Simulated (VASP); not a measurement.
YSi2: single point with LDA

YSi2:

```
Y Si
1.0
     4.03470    0.00000    0.00000
    -2.01735    3.49415    0.00000
     0.00000    0.00000    3.85996
Y Si
1 2
Direct
  0.00000 0.00000 0.00000
  0.33333 0.66667 0.50000
  0.66667 0.33333 0.50000
```

```yaml
Program: VASP 6.6.1
Task: single point
Functional: LDA
Potentials_or_basis: VASP PAW LDA potentials, release 64 (Y_sv, Si)
Cutoff: 500 eV
k_mesh: 12 × 12 × 10
Occupations: gaussian, width 0.1 eV
Spin: no spin polarisation
```

```json
{
 "Pressure": "0.0 GPa",
 "Band gap on the k mesh": "zero (an odd number of electrons rules out a gap without spin polarisation)"
}
```

Levels at points of the mesh, in eV from the Fermi level:
```tsv
k point	band 7	band 8	band 9	band 10	band 11	band 12
(0.00, 0.00, 0.00)	-3.56	-1.98	-1.49	-1.18	1.09	1.09
(0.50, 0.00, 0.00)	-3.95	-2.75	-2.34	1.14	1.62	2.88
(0.00, 0.00, 0.50)	-2.53	-2.53	-1.29	-1.29	0.05	0.49
(0.50, 0.00, 0.50)	-4.63	-3.49	-3.24	-0.21	3.64	3.66
```

Run time: 2.1 min on 1 thread of Intel Xeon 8481C, on a shared host, peak memory 0.23 GiB.

Caveat: an odd number of electrons without spin polarisation forces a metal; a magnetic or distorted state may lie lower.
